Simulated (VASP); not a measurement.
**SiO2: single point with PBE**

Crystal: SiO2.

```xyz
12
Lattice="5.0832 0.0000 0.0000 0.0000 5.0832 0.0000 0.0000 0.0000 7.1004" Properties=species:S:1:pos:R:3 pbc="T T T"
Si    1.4940    1.4940    0.0000
Si    1.0476    4.0356    1.7751
Si    3.5892    3.5892    3.5502
Si    4.0356    1.0476    5.3253
O     1.2260    0.4755    1.2372
O     2.0661    3.7676    3.0123
O     3.8572    4.6077    4.7874
O     3.0171    1.3156    6.5625
O     3.7676    2.0661    4.0882
O     4.6077    3.8572    2.3131
O     1.3156    3.0171    0.5380
O     0.4755    1.2260    5.8633
```

| Item | Value |
| --- | --- |
| Program | VASP 6.6.1 |
| Task | single point |
| Functional | PBE |
| Potentials or basis | VASP PAW PBE potentials, release 64 (Si, O) |
| Cutoff | 600 eV |
| k mesh | 6 × 6 × 4 |
| Occupations | gaussian, width 0.02 eV |
| Spin | no spin polarisation |
| Dipole correction | no |
| Further INCAR settings | ALGO = Normal; EDIFF = 1e-06; NBANDS = 44 |

| Property | Result |
| --- | --- |
| Pressure | -0.1 GPa |
| Largest force | 0.022 eV/Å |
| Band gap on the k mesh | 5.51 eV |

Forces in eV/Å, atoms in the order of the input:
```
Si   0.016  0.016  0.000
Si  -0.016  0.016  0.000
Si  -0.016 -0.016  0.000
Si   0.016 -0.016  0.000
O    0.000 -0.005 -0.007
O    0.005  0.000 -0.007
O    0.000  0.005 -0.007
O   -0.005  0.000 -0.007
O    0.000  0.005  0.007
O    0.005  0.000  0.007
O    0.000 -0.005  0.007
O   -0.005  0.000  0.007
```

Levels at points of the mesh, in eV from the valence-band top:
| k point | band 30 | band 31 | band 32 | band 33 | band 34 | band 35 |
| --- | --- | --- | --- | --- | --- | --- |
| (0.00, 0.00, 0.00) | -0.25 | -0.25 | 0.00 | 5.51 | 8.67 | 8.67 |
| (0.50, 0.00, 0.00) | -0.63 | -0.45 | -0.45 | 7.48 | 7.48 | 9.12 |
| (0.50, 0.50, 0.00) | -0.59 | -0.55 | -0.55 | 8.50 | 8.50 | 8.58 |
| (0.00, 0.00, 0.50) | -0.49 | -0.39 | -0.39 | 6.71 | 6.71 | 9.32 |
| (0.50, 0.00, 0.50) | -0.92 | -0.16 | -0.16 | 7.71 | 7.71 | 8.71 |
| (0.50, 0.50, 0.50) | -0.64 | -0.64 | -0.64 | 9.02 | 9.02 | 9.02 |

It took 6.7 min on 1 thread of Oxide Virtual Turin-like Processor, with other jobs on the host, peak memory 0.38 GiB.

A k mesh can miss the band edges. Expect the measured gap to be larger: semilocal functionals such as PBE lack the derivative discontinuity.
